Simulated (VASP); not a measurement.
Here is a VASP 6.6.1 calculation.

File INCAR:

```
PREC = Accurate
ENCUT = 520
EDIFF = 1E-6
ISMEAR = 0
SIGMA = 0.02
LREAL = Auto
LASPH = T
NELM = 60
ALGO = Normal
ISIF = 2
LWAVE = F
LCHARG = F
GGA = PS
NELECT = 312.0
NBANDS = 182
LUSENCCL = F
```

The input KPOINTS:

```
Automatic mesh
0
Gamma
  2 2 2
  0.5 0.5 0.5
```

Contents of POSCAR:

```
Sr8Ti8O23
1.0
    0.0000000000     -7.7822504618      0.0000000000
    0.0000000000      0.0000000000     -7.7822504618
    7.7822504618      0.0000000000      0.0000000000
Sr Ti O
8 8 23
Direct
    0.0000000000     -0.0085980271      0.5085979974
    0.0000000000      0.5085979974      0.5085979974
    0.4999999703     -0.0087770241      0.5087769944
    0.4999999703      0.5087769944      0.5087769944
    0.0000000000     -0.0085980271     -0.0085980271
    0.0000000000      0.5085979974     -0.0085980271
    0.4999999703     -0.0087770241     -0.0087770241
    0.4999999703      0.5087769944     -0.0087770241
    0.2664049442      0.2500000494      0.2500000494
    0.2461167254      0.7500000197      0.2500000494
    0.7335949965      0.2500000494      0.2500000494
    0.7538833437      0.7500000197      0.2500000494
    0.2461167254      0.2500000494      0.7500000197
    0.2504188229      0.7500000197      0.7500000197
    0.7538833437      0.2500000494      0.7500000197
    0.7495811178      0.7500000197      0.7500000197
    0.2312378674      0.2500000494      0.4932132445
    0.0000000000      0.7500000197      0.2500000494
    0.4999999703      0.2500000494      0.2500000494
    0.4999999703      0.7500000197      0.2500000494
    0.0000000000      0.2500000494      0.7500000197
    0.0000000000      0.7500000197      0.7500000197
    0.4999999703      0.2500000494      0.7500000197
    0.4999999703      0.7500000197      0.7500000197
    0.2312378674      0.4932132445      0.2500000494
    0.2312378674      1.0067867950      0.2500000494
    0.7687622018      0.4932132445      0.2500000494
    0.7687622018      1.0067867950      0.2500000494
    0.2518231724      0.4995364797      0.7500000197
    0.2518231724      1.0004635598      0.7500000197
    0.7481767682      0.4995364797      0.7500000197
    0.7481767682      1.0004635598      0.7500000197
    0.2312378674      0.2500000494      0.0067868543
    0.2518231724      0.7500000197      0.0004634906
    0.7687622018      0.2500000494      0.0067868543
    0.7481767682      0.7500000197      0.0004634906
    0.2518231724      0.7500000197      0.4995364797
    0.7687622018      0.2500000494      0.4932132445
    0.7481767682      0.7500000197      0.4995364797
```

Potentials or basis: VASP PAW PBE potentials, release 64 (Sr_sv, Ti_sv, O).

Run with:

```bash
$ cat potpaw_PBE.64/Sr_sv/POTCAR potpaw_PBE.64/Ti_sv/POTCAR potpaw_PBE.64/O/POTCAR > POTCAR
$ mpirun -np 1 vasp_std > vasp.out
```

Task: Predict the largest force.

Result: 0.055 eV/Å.

Forces in eV/Å, atoms in the order of the input:
```
Sr  -0.011  0.000 -0.011
Sr  -0.011  0.000  0.011
Sr  -0.022  0.000 -0.022
Sr  -0.022  0.000  0.022
Sr   0.011  0.000 -0.011
Sr   0.011  0.000  0.011
Sr   0.022  0.000 -0.022
Sr   0.022  0.000  0.022
Ti   0.000  0.055  0.000
Ti   0.000 -0.034  0.000
Ti   0.000 -0.055  0.000
Ti   0.000  0.034  0.000
Ti   0.000 -0.034  0.000
Ti   0.000  0.008  0.000
Ti   0.000  0.034  0.000
Ti   0.000 -0.008  0.000
O    0.028 -0.001  0.000
O    0.000  0.000  0.000
O    0.000  0.000  0.000
O    0.000  0.000  0.000
O    0.000  0.000  0.000
O    0.000  0.000  0.000
O    0.000  0.000  0.000
O    0.000  0.000  0.000
O    0.000 -0.001 -0.028
O    0.000 -0.001  0.028
O    0.000  0.001 -0.028
O    0.000  0.001  0.028
O    0.000 -0.002 -0.009
O    0.000 -0.002  0.009
O    0.000  0.002 -0.009
O    0.000  0.002  0.009
O   -0.028 -0.001  0.000
O   -0.009 -0.002  0.000
O   -0.028  0.001  0.000
O   -0.009  0.002  0.000
O    0.009 -0.002  0.000
O    0.028  0.001  0.000
O    0.009  0.002  0.000
```

Caveat: the cell carries a net charge on a neutralising background, which shifts energy and pressure; the PAW data sets were made with another functional, which shifts forces and pressure a little.

Timing: a run of the PBEsol single point behind this (39 atoms in its input) took 53 s of wall time on one NVIDIA H100 GPU, with one MPI rank of AMD EPYC 7R13 (Zen 3). The host and GPU were shared with other jobs, which can slow a run.
